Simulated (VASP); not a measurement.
Runs of VASP 6.6.1 on BAs (zincblende type). The structure is that of space group F-43m (No. 216), or close to it. The cells are those of the table. 

```tsv
cell	gap on the mesh (eV)	pressure (GPa)
a = 2.884 Å, angles 60.0°, 2 atoms	0.69	163.5
a = 3.278 Å, angles 60.0°, 2 atoms	1.04	11.5
a = 3.107 Å, angles 60.0°, 2 atoms	0.88	53.7
a = 3.207 Å, angles 60.0°, 2 atoms	(a)	(b)
a = 3.346 Å, angles 60.0°, 2 atoms	1.10	(c)
```

Alike in all rows: task single point; level LDA; potentials or basis VASP PAW LDA potentials, release 64 (B, As); no spin polarisation; k mesh 15 × 15 × 15; cutoff (eV) 500; smearing fermi-dirac 0.05 eV.

Q: Estimate the missing entries.

A: (a) 0.98; (b) 25.9; (c) 0.9.

Caveats: an odd mesh through Γ misses points on the zone boundary, where band edges can lie; the cell stands under pressure (at least some runs); semilocal functionals underestimate gaps, and a narrow one can read as zero (at least some runs).

A k mesh can miss the band edges, and the runs leave out spin-orbit coupling on As.

Cost: 5 timed runs behind this (LDA single point; inputs of 2 atoms) took 16 to 20 s of wall time each (median 18 s), on one MPI rank of Intel Xeon (Emerald Rapids) or Intel Xeon 8481C. Launch command: `mpirun -np 1 vasp_std > vasp.out`. The hosts were shared with other jobs, which can slow a run.
